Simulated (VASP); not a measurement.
# I (I4/mmm) in VASP: settings compared

Aim: see how the results for I move with the level of theory and the settings. Levels: PBE, revPBE. Tasks: single point.

All numbers are computed with VASP 6.6.1; they aren't measurements. Logs are shortened: lines on timing, memory, paths and dates and some standing lists are left out, and cuts for length are marked.

## Step 1: The cell of the first run

It takes space group I4/mmm (No. 139, tetragonal). Conventional cell: a = 3.235 Å, b = 3.235 Å, c = 8.530 Å, α = 90.00°, β = 90.00°, γ = 90.00°. Within 4.3 Å of I (site symmetry 4/mmm) lie 4 I at 3.23 Å.

## Step 2: Single point, PBE

The input, INCAR:

```
SYSTEM = I
ALGO = Normal
EDIFF = 1E-7
ENCUT = 520
GGA = PE
ISIF = 2
ISMEAR = -1
LASPH = .True.
LCHARG = .False.
LREAL = .False.
LWAVE = .False.
NBANDS = 10
NELM = 60
PREC = Accurate
SIGMA = 0.08
```

The input, KPOINTS:

```
k-points
0
Gamma
  18 18 18
  0 0 0
```

The input, POSCAR:

```
I
1.0
   -1.6174560000      1.6174560000      4.2648080000
    1.6174560000     -1.6174560000      4.2648080000
    1.6174560000      1.6174560000     -4.2648080000
I
1
Direct
    0.0000000000      0.0000000000      0.0000000000
```

Potentials or basis: VASP PAW PBE potentials, release 64 (I).

The run is started by

```console
> cat potpaw_PBE.64/I/POTCAR > POTCAR
> mpirun -np 1 vasp_std > vasp.out
```

OUTCAR:

```text
SYSTEM = I
   EDIFF = 1E-7
   ENCUT = 520
   GGA = PE
   ISIF = 2
   ISMEAR = -1
   LASPH = .True.
   LREAL = .False.
   NELM = 60
   PREC = Accurate

 ion  position               nearest neighbor table
   1  0.000  0.000  0.000-

  LATTYP: Found a body centered tetragonal cell.
 ALAT       =     3.2349120000
 C/A-ratio  =     2.6367381864

  Lattice vectors:

 A1 = (  -1.6174560000,   1.6174560000,   4.2648080000)
 A2 = (   1.6174560000,  -1.6174560000,   4.2648080000)
 A3 = (   1.6174560000,   1.6174560000,  -4.2648080000)

Analysis of symmetry for initial positions (statically):
=====================================================================
 Subroutine PRICEL returns:
 Original cell was already a primitive cell.

 Routine SETGRP: Setting up the symmetry group for a
 body centered tetragonal supercell.

 Subroutine GETGRP returns: Found 16 space group operations
 (whereof 16 operations were pure point group operations)
 out of a pool of 16 trial point group operations.

The static configuration has the point symmetry D_4h.

Analysis of symmetry for dynamics (positions and initial velocities):
=====================================================================
 Subroutine PRICEL returns:
 Original cell was already a primitive cell.

 Routine SETGRP: Setting up the symmetry group for a
 body centered tetragonal supercell.

 Subroutine GETGRP returns: Found 16 space group operations
 (whereof 16 operations were pure point group operations)
 out of a pool of 16 trial point group operations.

The dynamic configuration has the point symmetry D_4h.

 Subroutine INISYM returns: Found 16 space group operations
 (whereof 16 operations are pure point group operations),
 and found     1 'primitive' translations

----------------------------------------------------------------------------------------

                                     Primitive cell

  volume of cell :      44.6297

  direct lattice vectors                    reciprocal lattice vectors
    -1.617456000  1.617456000  4.264808000     0.000000000  0.309127420  0.117238572
     1.617456000 -1.617456000  4.264808000     0.309127420  0.000000000  0.117238572
     1.617456000  1.617456000 -4.264808000     0.309127420  0.309127420  0.000000000

  length of vectors
     4.839515999  4.839515999  4.839515999     0.330612529  0.330612529  0.437172190

  position of ions in fractional coordinates (direct lattice)
     0.000000000  0.000000000  0.000000000

  ion indices of the primitive-cell ions
   primitive index   ion index
                 1           1

----------------------------------------------------------------------------------------

 KPOINTS: k-points

Automatic generation of k-mesh.
 Grid dimensions read from file:
 generate k-points for:   18   18   18

 Generating k-lattice:

  Cartesian coordinates                     Fractional coordinates (reciprocal lattice)
     0.000000000  0.017173746  0.006513254     0.055555556 -0.000000000  0.000000000
     0.017173746  0.000000000  0.006513254    -0.000000000  0.055555556  0.000000000
     0.017173746  0.017173746  0.000000000     0.000000000  0.000000000  0.055555556

  Length of vectors
     0.018367363  0.018367363  0.024287344

  Shift w.r.t. Gamma in fractional coordinates (k-lattice)
     0.000000000  0.000000000  0.000000000

 Subroutine IBZKPT returns following result:
 ===========================================

 Found    480 irreducible k-points:

 Following reciprocal coordinates:
            Coordinates               Weight
  0.000000  0.000000  0.000000      1.000000
  0.055556 -0.000000  0.000000      8.000000
  0.111111 -0.000000  0.000000      8.000000
  0.166667  0.000000  0.000000      8.000000
  0.222222  0.000000  0.000000      8.000000
  0.277778 -0.000000  0.000000      8.000000
[... 16 lines left out ...]
 -0.277778  0.055556 -0.000000     16.000000
 -0.222222  0.055556  0.000000     16.000000
 [... further k-points ...]
   k-points           NKPTS =    480   k-points in BZ     NKDIM =    480   number of bands    NBANDS=     10
   number of dos      NEDOS =    301   number of ions     NIONS =      1
   total plane-waves  NPLWV =  46656
   dimension x,y,z NGX =    36 NGY =   36 NGZ =   36
   dimension x,y,z NGXF=    72 NGYF=   72 NGZF=   72
   ions per type =               1
   NGX,Y,Z   is equivalent  to a cutoff of  12.37, 12.37, 12.37 a.u.
   NGXF,Y,Z  is equivalent  to a cutoff of  24.73, 24.73, 24.73 a.u.
 SYSTEM =  I
   PREC   = accura    normal or accurate (medium, high low for compatibility)
   ISTART =      0    job   : 0-new  1-cont  2-samecut
   ICHARG =      2    charge: 1-file 2-atom 10-const
   ISPIN  =      1    spin polarized calculation?
   LNONCOLLINEAR =      F non collinear calculations
   LSORBIT =      F    spin-orbit coupling
   LASPH  =      T    aspherical Exc in radial PAW
   ENCUT  =  520.0 eV  38.22 Ry    6.18 a.u.   9.00  9.00  9.00*2*pi/ulx,y,z
   NELM   =     60;   NELMIN=  2; NELMDL= -5     # of ELM steps
   EDIFF  = 0.1E-06   stopping-criterion for ELM
   LREAL  =      F    real-space projection
   EDIFFG = 0.1E-05   stopping-criterion for IOM
   NSW    =      0    number of steps for IOM
   IBRION =     -1    ionic relax: 0-MD 1-quasi-New 2-CG
   NFREE  =      0    steps in history (QN), initial steepest desc. (CG)
   ISIF   =      2    stress and relaxation
   ISYM   =      2    0-nonsym 1-usesym 2-fastsym
   POTIM  = 0.5000    time-step for ionic-motion
   TEBEG  =    0.0;   TEEND  =   0.0 temperature during run
   PSTRESS=    0.0 pullay stress
   NELECT =       7.0000    total number of electrons
   NUPDOWN=      -1.0000    fix difference up-down
   EMIN   =  10.00;   EMAX   =-10.00  energy-range for DOS
   EFERMI =   0.00;   METHOD = LEGACY
   ISMEAR =    -1;   SIGMA  =   0.08  broadening in eV -4-tet -1-fermi 0-gaus
   EFERMI_NEDOS =   21; number of points for ismear=-14 and -15
   IALGO  =     38    algorithm
   IMIX   =      4    mixing-type and parameters
     AMIX     =   0.40;   BMIX     =  1.00
     AMIX_MAG =   1.60;   BMIX_MAG =  1.00
  volume/ion in A,a.u.               =      44.63       301.18
  Fermi-wavevector in a.u.,A,eV,Ry     =   0.882875  1.668392 10.605317  0.779469
  Thomas-Fermi vector in A             =   2.003566
   LORBIT       =      0    0 simple, 1 ext, 2 COOP (PROOUT), +10 PAW based schemes
   GGA     = PE    functional components
   LHFCALC =     F    Hartree Fock is set to
   AEXX    =    0.0000 exact exchange contribution
   IVDW    =     0    specifies the selected vdW correction
   LEPSILON=     F    determine dielectric tensor
   LRPA    =     F    only Hartree local field effects (RPA)
 non-spin polarized calculation
  energy-cutoff  :      520.00
  volume of cell :       44.63
 maximum number of plane-waves:      1226
   NGX = 17   NGY = 17   NGZ = 17

 number of electron       6.9999999 magnetization

 Free energy of the ion-electron system (eV)
  ---------------------------------------------------
  ext. energy  EPLUGINS =         0.00000000
  ---------------------------------------------------
  free energy    TOTEN  =        -1.42098089 eV

  energy without entropy =       -1.40826375  energy(sigma->0) =       -1.41462232

 E-fermi :   2.5744     XC(G=0):  -7.7656

 val. band max:        2.5702711976   @ k =  -0.2778  -0.3333   0.1667
 cond. band min:       2.5885889881   @ k =  -0.2222  -0.2778   0.1111
 fundamental gap:      0.0183177905
 Fermi energy:         2.5743917713

 k-point     1 :       0.0000    0.0000    0.0000
  band No.  band energies     occupation
      1     -11.0895      2.00000
      2       0.3502      2.00000
      3       3.4832      0.00002
      4       3.4832      0.00002
      5       6.8713      0.00000
      6       9.9843      0.00000
      7      10.6332      0.00000
      8      15.1778      0.00000
      9      15.1778      0.00000
     10      15.1841      0.00000

 k-point     2 :       0.0556   -0.0000    0.0000
  band No.  band energies     occupation
      1     -11.0582      2.00000
      2       0.3616      2.00000
      3       3.1708      0.00116
      4       3.5068      0.00002
      5       6.9566      0.00000
      6      10.1511      0.00000
      7      10.8696      0.00000
      8      13.9790      0.00000
      9      15.2225      0.00000
     10      15.6851      0.00000

 k-point     3 :       0.1111   -0.0000    0.0000
  band No.  band energies     occupation
      1     -10.9660      2.00000
      2       0.3956      2.00000
      3       2.4051      1.78489
      4       3.5761      0.00001
      5       7.1858      0.00000
      6      10.3605      0.00000
      7      11.7111      0.00000
      8      12.7777      0.00000
      9      15.3557      0.00000
     10      15.8796      0.00000

 k-point     4 :       0.1667    0.0000    0.0000
  band No.  band energies     occupation
      1     -10.8177      2.00000
      2       0.4488      2.00000
      3       1.4538      2.00000
      4       3.6853      0.00000
      5       7.5239      0.00000
      6      10.5438      0.00000
      7      11.6693      0.00000
      8      13.0102      0.00000
      9      15.5724      0.00000
     10      16.1376      0.00000

 k-point     5 :       0.2222    0.0000    0.0000
  band No.  band energies     occupation
      1     -10.6224      2.00000
      2       0.3841      2.00000
      3       0.6145      2.00000
      4       3.8253      0.00000
      5       7.9217      0.00000
      6      10.6984      0.00000
      7      10.8530      0.00000
      8      14.4292      0.00000
      9      15.8538      0.00000
     10      16.4692      0.00000

 k-point     6 :       0.2778   -0.0000    0.0000
  band No.  band energies     occupation
      1     -10.3948      2.00000
      2      -0.4757      2.00000
      3       0.6482      2.00000
      4       3.9823      0.00000
      5       8.2290      0.00000
      6      10.2472      0.00000
      7      11.0379      0.00000
      8      15.6649      0.00000
      9      15.8368      0.00000
     10      16.3586      0.00000
[... 183 lines left out ...]
 k-point    21 :      -0.3889    0.0556   -0.0000
  band No.  band energies     occupation
      1      -9.9176      2.00000
      2      -1.8637      2.00000
      3       0.9180      2.00000
      4       3.9959      0.00000
      5       7.9309      0.00000
      6      10.6231      0.00000
      7      11.9673      0.00000
      8      13.7664      0.00000
      9      15.7151      0.00000
     10      16.3488      0.00000

 k-point    22 :      -0.3333    0.0556   -0.0000
  band No.  band energies     occupation
      1     -10.1333      2.00000
      2      -1.2352      2.00000
      3       0.8395      2.00000
      4       3.8562      0.00000
      5       8.2085      0.00000
      6      10.0513      0.00000
      7      11.6765      0.00000
      8      14.2850      0.00000
      9      15.5434      0.00000
     10      16.7742      0.00000

 k-point    23 :      -0.2778    0.0556   -0.0000
  band No.  band energies     occupation
      1     -10.3704      2.00000
      2      -0.4362      2.00000
      3       0.7443      2.00000
      4       3.6935      0.00000
      5       8.1846      0.00000
      6      10.0721      0.00000
      7      11.3951      0.00000
      8      14.7990      0.00000
      9      15.1558      0.00000
     10      16.3041      0.00000

 k-point    24 :      -0.2222    0.0556    0.0000
  band No.  band energies     occupation
      1     -10.5973      2.00000
      2       0.4551      2.00000
      3       0.6740      2.00000
      4       3.5299      0.00001
      5       7.8351      0.00000
      6      10.7014      0.00000
      7      11.1459      0.00000
      8      14.3856      0.00000
      9      14.7105      0.00000
     10      16.1819      0.00000

 [... further k-points ...]

------------------------ aborting loop because EDIFF is reached ----------------------------------------

  FORCE on cell =-STRESS in cart. coord.  units (eV):
  Direction    XX          YY          ZZ          XY          YZ          ZX
  --------------------------------------------------------------------------------------
  -------------------------------------------------------------------------------------
  Total        0.0150689      0.0150689      0.0509750      0.0000000      0.0000000      0.0000000
  in kB        0.5409645      0.5409645      1.8299679      0.0000000      0.0000000      0.0000000
  external PRESSURE =       0.9706323 kB  Pullay stress =       0.0000000 kB

 VOLUME and BASIS-vectors are now :
 -----------------------------------------------------------------------------
  energy-cutoff  :      520.00
  volume of cell :       44.63
      direct lattice vectors                 reciprocal lattice vectors
    -1.617456000  1.617456000  4.264808000     0.000000000  0.309127420  0.117238572
     1.617456000 -1.617456000  4.264808000     0.309127420  0.000000000  0.117238572
     1.617456000  1.617456000 -4.264808000     0.309127420  0.309127420  0.000000000

 POSITION                                       TOTAL-FORCE (eV/Angst)
 -----------------------------------------------------------------------------------
      0.00000      0.00000      0.00000         0.000000      0.000000      0.000000
 -----------------------------------------------------------------------------------
    total drift:                                0.000000      0.000000     -0.000000

  FREE ENERGIE OF THE ION-ELECTRON SYSTEM (eV)
  ---------------------------------------------------
  free  energy   TOTEN  =        -1.4209808891 eV

  energy  without entropy=       -1.4082637512  energy(sigma->0) =       -1.41462232
```

Wall time 1.9 min (1 thread of AMD EPYC 9R45 (Zen 5), shared host); peak memory 0.32 GiB.

What came out:

* Free energy: -1.4210 eV
* Pressure: 0.1 GPa
* Band gap on the k mesh: zero (an odd number of electrons rules out a gap without spin polarisation)

Levels at points of the mesh, in eV from the Fermi level:
```csv
k point,band 2,band 3,band 4,band 5,band 6,band 7
"(0.00, 0.00, 0.00)",-2.22,0.91,0.91,4.30,7.41,8.06
"(0.50, 0.00, 0.00)",-5.02,-1.64,1.82,4.96,9.42,9.92
"(0.50, 0.50, 0.00)",-3.89,-3.73,-0.50,4.09,6.58,9.27
"(0.50, 0.50, 0.50)",-3.61,0.80,0.80,7.11,7.52,9.35
```

Caveat: spin-orbit coupling is left out, which moves the levels of the heavy elements; an odd number of electrons without spin polarisation forces a metal; a magnetic or distorted state may lie lower.

## Step 3: Single point, revPBE

The input, INCAR:

```
SYSTEM = I
PREC = Accurate
ENCUT = 520
EDIFF = 1E-6
ISMEAR = 1
SIGMA = 0.005
LREAL = .False.
LASPH = .True.
NELM = 100
ALGO = Normal
ISIF = 2
LWAVE = .False.
LCHARG = .True.
GGA = RE
LELF = .True.
LVHAR = .True.
NBANDS = 10
```

The input, KPOINTS:

```
Automatic mesh
0
Gamma
  18 18 18
  0 0 0
```

POSCAR is that of step 2.

Potentials or basis: VASP PAW PBE potentials, release 64 (I).

The run is started by

```console
> cat potpaw_PBE.64/I/POTCAR > POTCAR
> mpirun -np 1 vasp_std > vasp.out
```

Wall time 1.9 min (1 thread of AMD EPYC 9R45 (Zen 5), shared host); peak memory 0.32 GiB.

It converged, with:

- Free energy: -1.1504 eV
- Pressure: 1.0 GPa
- Band gap on the k mesh: zero (an odd number of electrons rules out a gap without spin polarisation)

Levels at points of the mesh, in eV from the Fermi level:
```csv
k point,band 1,band 2,band 3,band 4,band 5,band 6,band 7,band 8,band 9
"(0.00, 0.00, 0.00)",-13.60,-2.19,0.95,0.95,4.58,7.44,8.16,12.71,12.71
"(0.50, 0.00, 0.00)",-12.25,-4.96,-1.61,1.87,5.17,9.46,10.22,11.07,11.80
"(0.50, 0.50, 0.00)",-10.94,-3.84,-3.69,-0.47,4.22,6.73,9.32,10.64,11.38
"(0.50, 0.50, 0.50)",-13.48,-3.53,0.85,0.85,7.16,7.65,9.65,12.56,14.67
```

Caveat: the PAW data sets were made with another functional, which shifts forces and pressure a little; spin-orbit coupling is left out, which moves the levels of the heavy elements; an odd number of electrons without spin polarisation forces a metal; a magnetic or distorted state may lie lower.
